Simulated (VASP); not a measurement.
# Zr (P-1) in VASP: single point with PBEsol

Aim: the single point of Zr with PBEsol.

All numbers are computed with VASP 6.6.1; they aren't measurements. Logs are shortened: lines on timing, memory, paths and dates and some standing lists are left out, and cuts for length are marked.

### 1 The cell of the first run

The typed cell holds 1 atom: a = 3.179 Å, b = 3.120 Å, c = 2.983 Å, α = 106.24°, β = 107.84°, γ = 112.80°.

### 2 Single point, PBEsol (the cell strained at random)

Contents of INCAR:

```
SYSTEM = Zr
ALGO = Fast
EDIFF = 1E-7
ENCUT = 520
GGA = PS
ISIF = 2
ISMEAR = 0
LASPH = .True.
LCHARG = .True.
LELF = .True.
LREAL = .False.
LVHAR = .True.
LWAVE = .False.
NBANDS = 12
NELM = 60
PREC = Accurate
SIGMA = 0.1
```

Contents of KPOINTS:

```
k-points
0
Gamma
  14 14 14
  0 0 0
```

Contents of POSCAR:

```
Zr
1.0
   -1.8359735000      1.8997398000      1.7678632000
    1.8904545000     -1.7933480000      1.7159524000
    1.7729131000      1.7302876000     -1.6614714000
Zr
1
Direct
    0.0000000000      0.0000000000      0.0000000000
```

Potentials or basis: VASP PAW PBE potentials, release 64 (Zr_sv).

Started as:

```sh
cat potpaw_PBE.64/Zr_sv/POTCAR > POTCAR
mpirun -np 1 vasp_std > vasp.out
```

OUTCAR:

```text
SYSTEM = Zr
   EDIFF = 1E-7
   ENCUT = 520
   GGA = PS
   ISIF = 2
   ISMEAR = 0
   LASPH = .True.
   LREAL = .False.
   NELM = 60
   PREC = Accurate

 ion  position               nearest neighbor table
   1  0.000  0.000  0.000-

  LATTYP: Found a triclinic cell.
 ALAT       =     2.9828850551
 B/A-ratio  =     1.6699524399
 C/A-ratio  =     1.0619254072
 COS(alpha) =     0.0021675235
 COS(beta)  =     0.3587859583
 COS(gamma) =     0.7943415325

  Lattice vectors:

 A1 = (  -1.7729131000,  -1.7302876000,   1.6614714000)
 A2 = (  -3.6088866000,   0.1694522000,   3.4293346000)
 A3 = (  -1.8273941000,  -1.8366794000,  -1.8223442000)

Analysis of symmetry for initial positions (statically):
=====================================================================
 Subroutine PRICEL returns:
 Original cell was already a primitive cell.

 Routine SETGRP: Setting up the symmetry group for a
 triclinic supercell.

 Subroutine GETGRP returns: Found  2 space group operations
 (whereof  2 operations were pure point group operations)
 out of a pool of  2 trial point group operations.

The static configuration has the point symmetry S_2 .

Analysis of symmetry for dynamics (positions and initial velocities):
=====================================================================
 Subroutine PRICEL returns:
 Original cell was already a primitive cell.

 Routine SETGRP: Setting up the symmetry group for a
 triclinic supercell.

 Subroutine GETGRP returns: Found  2 space group operations
 (whereof  2 operations were pure point group operations)
 out of a pool of  2 trial point group operations.

The dynamic configuration has the point symmetry S_2 .

 Subroutine INISYM returns: Found  2 space group operations
 (whereof  2 operations are pure point group operations),
 and found     1 'primitive' translations

----------------------------------------------------------------------------------------

                                     Primitive cell

  volume of cell :      23.1307

  direct lattice vectors                    reciprocal lattice vectors
    -1.835973500  1.899739800  1.767863200     0.000454169  0.267314525  0.278871012
     1.890454500 -1.793348000  1.715952400     0.268702488 -0.003625069  0.282950251
     1.772913100  1.730287600 -1.661471400     0.277996713  0.280687989 -0.012919294

  length of vectors
     3.178859905  3.120001267  2.982885055     0.386298205  0.390224311  0.395265516

  position of ions in fractional coordinates (direct lattice)
     0.000000000  0.000000000  0.000000000

  ion indices of the primitive-cell ions
   primitive index   ion index
                 1           1

----------------------------------------------------------------------------------------

 KPOINTS: k-points

Automatic generation of k-mesh.
 Grid dimensions read from file:
 generate k-points for:   14   14   14

 Generating k-lattice:

  Cartesian coordinates                     Fractional coordinates (reciprocal lattice)
     0.000032441  0.019093895  0.019919358     0.071428571  0.000000000  0.000000000
     0.019193035 -0.000258934  0.020210732    -0.000000000  0.071428571  0.000000000
     0.019856908  0.020049142 -0.000922807     0.000000000  0.000000000  0.071428571

  Length of vectors
     0.027592729  0.027873165  0.028233251

  Shift w.r.t. Gamma in fractional coordinates (k-lattice)
     0.000000000  0.000000000  0.000000000

 Subroutine IBZKPT returns following result:
 ===========================================

 Found   1376 irreducible k-points:

 Following reciprocal coordinates:
            Coordinates               Weight
  0.000000  0.000000  0.000000      1.000000
  0.071429 -0.000000  0.000000      2.000000
  0.142857  0.000000  0.000000      2.000000
  0.214286 -0.000000  0.000000      2.000000
  0.285714 -0.000000  0.000000      2.000000
  0.357143 -0.000000  0.000000      2.000000
[... 16 lines left out ...]
 -0.000000  0.142857  0.000000      2.000000
  0.071429  0.142857  0.000000      2.000000
 [... further k-points ...]
   k-points           NKPTS =   1376   k-points in BZ     NKDIM =   1376   number of bands    NBANDS=     12
   number of dos      NEDOS =    301   number of ions     NIONS =      1
   total plane-waves  NPLWV =  13824
   dimension x,y,z NGX =    24 NGY =   24 NGZ =   24
   dimension x,y,z NGXF=    48 NGYF=   48 NGZF=   48
   ions per type =               1
   NGX,Y,Z   is equivalent  to a cutoff of  12.55, 12.79, 13.38 a.u.
   NGXF,Y,Z  is equivalent  to a cutoff of  25.10, 25.58, 26.75 a.u.
 SYSTEM =  Zr
   PREC   = accura    normal or accurate (medium, high low for compatibility)
   ISTART =      0    job   : 0-new  1-cont  2-samecut
   ICHARG =      2    charge: 1-file 2-atom 10-const
   ISPIN  =      1    spin polarized calculation?
   LNONCOLLINEAR =      F non collinear calculations
   LSORBIT =      F    spin-orbit coupling
   LASPH  =      T    aspherical Exc in radial PAW
   ENCUT  =  520.0 eV  38.22 Ry    6.18 a.u.   5.91  5.80  5.55*2*pi/ulx,y,z
   NELM   =     60;   NELMIN=  2; NELMDL= -5     # of ELM steps
   EDIFF  = 0.1E-06   stopping-criterion for ELM
   LREAL  =      F    real-space projection
   EDIFFG = 0.1E-05   stopping-criterion for IOM
   NSW    =      0    number of steps for IOM
   IBRION =     -1    ionic relax: 0-MD 1-quasi-New 2-CG
   NFREE  =      0    steps in history (QN), initial steepest desc. (CG)
   ISIF   =      2    stress and relaxation
   ISYM   =      2    0-nonsym 1-usesym 2-fastsym
   POTIM  = 0.5000    time-step for ionic-motion
   TEBEG  =    0.0;   TEEND  =   0.0 temperature during run
   PSTRESS=    0.0 pullay stress
   NELECT =      12.0000    total number of electrons
   NUPDOWN=      -1.0000    fix difference up-down
   EMIN   =  10.00;   EMAX   =-10.00  energy-range for DOS
   EFERMI =   0.00;   METHOD = LEGACY
   ISMEAR =     0;   SIGMA  =   0.10  broadening in eV -4-tet -1-fermi 0-gaus
   EFERMI_NEDOS =   21; number of points for ismear=-14 and -15
   IALGO  =     68    algorithm
   IMIX   =      4    mixing-type and parameters
     AMIX     =   0.40;   BMIX     =  1.00
     AMIX_MAG =   1.60;   BMIX_MAG =  1.00
  volume/ion in A,a.u.               =      23.13       156.09
  Fermi-wavevector in a.u.,A,eV,Ry     =   1.315444  2.485829 23.543424  1.730393
  Thomas-Fermi vector in A             =   2.445626
   LORBIT       =      0    0 simple, 1 ext, 2 COOP (PROOUT), +10 PAW based schemes
   GGA     = PS    functional components
   LHFCALC =     F    Hartree Fock is set to
   AEXX    =    0.0000 exact exchange contribution
   IVDW    =     0    specifies the selected vdW correction
   LEPSILON=     F    determine dielectric tensor
   LRPA    =     F    only Hartree local field effects (RPA)
 non-spin polarized calculation
 RMM-DIIS sequential band-by-band and
 Gauss-broadening in eV      SIGMA  =   0.10
  energy-cutoff  :      520.00
  volume of cell :       23.13
 maximum number of plane-waves:       642
   NGX = 11   NGY = 11   NGZ = 11

 number of electron      12.0000000 magnetization

 Free energy of the ion-electron system (eV)
  ---------------------------------------------------
  ext. energy  EPLUGINS =         0.00000000
  ---------------------------------------------------
  free energy    TOTEN  =        -8.99059264 eV

  energy without entropy =       -8.98113554  energy(sigma->0) =       -8.98586409

 E-fermi :   8.6449     XC(G=0): -11.2241

 val. band max:        8.6447275343   @ k =   0.2857   0.4286   0.4286
 cond. band min:       8.6466553540   @ k =   0.2857  -0.0714   0.4286
 fundamental gap:      0.0019278197
 Fermi energy:         8.6448778999

 k-point     1 :       0.0000    0.0000    0.0000
  band No.  band energies     occupation
      1     -39.7370      2.00000
      2     -17.3115      2.00000
      3     -17.2864      2.00000
      4     -17.1560      2.00000
      5       3.2636      2.00000
      6       9.1431      0.00000
      7       9.9149      0.00000
      8      10.1321      0.00000
      9      12.0421      0.00000
     10      12.6858      0.00000
     11      20.4445      0.00000
     12      21.0645      0.00000

 k-point     2 :       0.0714   -0.0000    0.0000
  band No.  band energies     occupation
      1     -39.7305      2.00000
      2     -17.3575      2.00000
      3     -17.2982      2.00000
      4     -17.1604      2.00000
      5       3.4318      2.00000
      6       9.0652      0.00000
      7       9.8363      0.00000
      8      10.2275      0.00000
      9      12.0725      0.00000
     10      12.6030      0.00000
     11      20.8162      0.00000
     12      21.3529      0.00000

 k-point     3 :       0.1429    0.0000    0.0000
  band No.  band energies     occupation
      1     -39.7124      2.00000
      2     -17.4871      2.00000
      3     -17.3297      2.00000
      4     -17.1714      2.00000
      5       3.9075      2.00000
      6       8.8391      0.00601
      7       9.5063      0.00000
      8      10.6438      0.00000
      9      12.1787      0.00000
     10      12.4902      0.00000
     11      21.7313      0.00000
     12      21.9803      0.00000
[... 286 lines left out ...]
 k-point    23 :      -0.0000    0.1429    0.0000
  band No.  band energies     occupation
      1     -39.7103      2.00000
      2     -17.4750      2.00000
      3     -17.3531      2.00000
      4     -17.1728      2.00000
      5       3.9212      2.00000
      6       8.9325      0.00005
      7       9.6302      0.00000
      8      10.4818      0.00000
      9      12.0364      0.00000
     10      12.4836      0.00000
     11      21.6540      0.00000
     12      21.8975      0.00000

 k-point    24 :       0.0714    0.1429    0.0000
  band No.  band energies     occupation
      1     -39.6932      2.00000
      2     -17.5939      2.00000
      3     -17.3780      2.00000
      4     -17.1877      2.00000
      5       4.3706      2.00000
      6       8.7260      0.25147
      7       9.2650      0.00000
      8      10.9419      0.00000
      9      12.1403      0.00000
     10      12.5259      0.00000
     11      21.9000      0.00000
     12      22.6177      0.00000

 [... further k-points ...]
[... 5 lines left out ...]
  --------------------------------------------------------------------------------------
  -------------------------------------------------------------------------------------
  Total       -0.6643230     -0.6696283     -0.7430390      0.0861878     -0.1995463     -0.0621248
  in kB      -46.0151873    -46.3826687    -51.4675544      5.9699097    -13.8218342     -4.3031558
  external PRESSURE =     -47.9551368 kB  Pullay stress =       0.0000000 kB

 VOLUME and BASIS-vectors are now :
 -----------------------------------------------------------------------------
  energy-cutoff  :      520.00
  volume of cell :       23.13
      direct lattice vectors                 reciprocal lattice vectors
    -1.835973500  1.899739800  1.767863200     0.000454169  0.267314525  0.278871012
     1.890454500 -1.793348000  1.715952400     0.268702488 -0.003625069  0.282950251
     1.772913100  1.730287600 -1.661471400     0.277996713  0.280687989 -0.012919294

 POSITION                                       TOTAL-FORCE (eV/Angst)
 -----------------------------------------------------------------------------------
      0.00000      0.00000      0.00000         0.000000     -0.000000     -0.000000
 -----------------------------------------------------------------------------------
    total drift:                                0.000000      0.000000      0.000000

  FREE ENERGIE OF THE ION-ELECTRON SYSTEM (eV)
  ---------------------------------------------------
  free  energy   TOTEN  =        -8.9905926442 eV

  energy  without entropy=       -8.9811355407  energy(sigma->0) =       -8.98586409
```

Run time: 4.7 min. Hardware: 1 thread of Intel Xeon 6975P-C, shared host; peak memory 0.46 GiB.

Results:

```
Free energy            : -8.9906 eV
Pressure               : -4.8 GPa
Band gap on the k mesh : zero (band 6 reaches 9.60 eV, above the bottom of band 7 at 8.07 eV)
```

Caveat: the cell differs from its parent crystal (the cell strained at random); the PAW data sets were made with another functional, which shifts forces and pressure a little.
